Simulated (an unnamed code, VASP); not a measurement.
MgF2: VASP beside the unnamed code

```xyz
3
Lattice="0.0000 2.4613 2.4613 2.5239 0.0000 2.4613 2.5239 2.4613 0.0000" Properties=species:S:1:pos:R:3 pbc="T T T"
Mg    0.0000    0.0000    0.0000
F     1.2619    1.2307    1.2307
F     3.7858    3.6920    3.6920
```

Change from the starting cell: uniaxial_x strain +2.5%.

Alike in both runs: task single point; functional HSE06; k mesh 6 × 6 × 6; no spin polarisation.

```csv
,VASP,unnamed code
version,VASP 6.6.1,unnamed code
potentials or method,"VASP PAW PBE potentials, release 64 (Mg, F)","plane waves, PAW"
plane-wave cutoff (eV),520,420
occupations,"gaussian, width 0.01 eV",fixed
valence electrons in the cell,16,24
```

The unnamed code gave:

```
gap on the k mesh at the Fermi level (eV)                     : 8.44
pressure (GPa)                                                : -1.9
traceless stress, the component that is largest in VASP (GPa) : -4.29
```

Task: Which values does VASP return?

Result: gap on the k mesh at the Fermi level (eV): 8.37; pressure (GPa): -2.4; traceless stress, the component that is largest in VASP (GPa): -4.31.

VASP's potentials hold 16 valence electrons a cell and the unnamed code's 24, so a difference there can come from the potentials and not from the codes. The unnamed code's warnings: stress exchange threshold loose, stress scf threshold loose.

How long it took:

- unnamed code: 13 s of wall time on 4 threads of an Arm Neoverse V1, started by `dft run input.yaml --threads 4 --pin off --max-ram 3686MiB --backend cpu --events-out ev --progress --plain --runs-dir out`.

Each run was timed once on a shared host, so it is rough. A time includes anything else that the run computed. The unnamed code was a development build. These times show the scale of the cost.
